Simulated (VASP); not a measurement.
Here is a VASP 6.6.1 calculation.

Contents of INCAR:

```
SYSTEM = CdS
PREC     = Accurate       ! precision mode
ENCUT    = 500            ! plane-wave cutoff, eV
EDIFF    = 1E-6           ! SCF threshold, eV
ISMEAR   = 1              ! smearing method
SIGMA    = 0.148          ! smearing width, eV
LREAL    = .FALSE.        ! projectors in reciprocal space
LASPH    = .TRUE.         ! aspherical terms in the spheres
NELM     = 120            ! most SCF steps
ALGO     = Normal         ! electronic algorithm
ISIF     = 2              ! what is computed and relaxed
LWAVE    = .FALSE.        ! write WAVECAR
LCHARG   = .FALSE.        ! write CHGCAR
GGA      = PE             ! functional
NBANDS   = 16             ! bands
GGA_COMPAT= .FALSE.
```

Contents of KPOINTS:

```
regular mesh
0
G
  4 4 4
  0 0 0
```

File POSCAR:

```
CdS
1.0
    0.0000000000      2.9429534649      2.9429534649
    2.9429534649      0.0000000000      2.9429534649
    2.9429534649      2.9429534649      0.0000000000
Cd S
1 1
Direct
    0.0000000000      0.0000000000      0.0000000000
    0.2500000000      0.2500000000      0.2500000000
```

Potentials or basis: VASP PAW PBE potentials, release 64 (Cd, S).

The run is started by

```sh
$ cat potpaw_PBE.64/Cd/POTCAR potpaw_PBE.64/S/POTCAR > POTCAR
$ mpirun -np 1 vasp_std > vasp.out
```

(1) What does it give for the pressure?

(2) What does it give for the band gap on the k mesh?

Answers

(1) 1.6 GPa.

(2) 1.08 eV.

Caveat: the k points lie up to 0.46 Å⁻¹ apart.

Timing: the PBE single point behind this (2 atoms in its input) took 9 s on one MPI rank of Intel Xeon Platinum 8259CL (Skylake/Cascade Lake). The host was shared, so the time is rough.
